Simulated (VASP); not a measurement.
**Al2Zn: single point with LDA**

The system is Al2Zn.

```
CELL_PARAMETERS angstrom
2.61350 0.00000 0.00000
-1.30675 2.26336 0.00000
0.00000 0.00000 7.05410
ATOMIC_POSITIONS crystal
Al 0.33333 0.66667 0.32822
Al 0.66667 0.33333 0.67178
Zn 0.00000 0.00000 0.00000
```

```yaml
Program: VASP 6.6.1
Task: single point
Functional: LDA
Potentials_or_basis: VASP PAW LDA potentials, release 64 (Al, Zn)
Cutoff: 520 eV
k_mesh: 18 × 18 × 8
Occupations: gaussian, width 0.15 eV
Spin: no spin polarisation
Dipole_correction: no
Further_INCAR_settings: ALGO = Fast; EDIFF = 1e-06; NBANDS = 16
```

```json
{
  "Pressure": "11.0 GPa",
  "Largest force": "0.065 eV/Å",
  "Band gap on the k mesh": "zero (bands 9 and 10 overlap by 3.08 eV)"
}
```

Forces on the atoms (eV/Å):
```
Al   0.000  0.000  0.065
Al   0.000  0.000 -0.065
Zn   0.000  0.000  0.000
```

Stress tensor (GPa, compression positive):
```
15.04  0.00  0.00
 0.00 15.04  0.00
 0.00  0.00  2.89
```

Levels at points of the mesh, in eV from the Fermi level:
| k point | band 7 | band 8 | band 9 | band 10 | band 11 | band 12 |
| --- | --- | --- | --- | --- | --- | --- |
| (0.00, 0.00, 0.00) | -7.60 | -7.60 | -0.39 | 0.41 | 13.11 | 13.63 |
| (0.50, 0.00, 0.00) | -4.61 | -2.75 | -1.80 | -1.14 | -0.43 | 5.95 |
| (0.00, 0.00, 0.50) | -7.60 | -5.24 | -4.79 | 5.75 | 6.81 | 13.98 |
| (0.50, 0.00, 0.50) | -4.10 | -3.79 | -2.95 | 1.54 | 1.68 | 2.25 |

Wall time 68 s on 1 thread of AMD EPYC 9R45 96-Core Processor (Zen 5), on a shared host, peak memory 0.24 GiB.

Caveat: the stress differs along the axes, from 3 to 15 GPa.
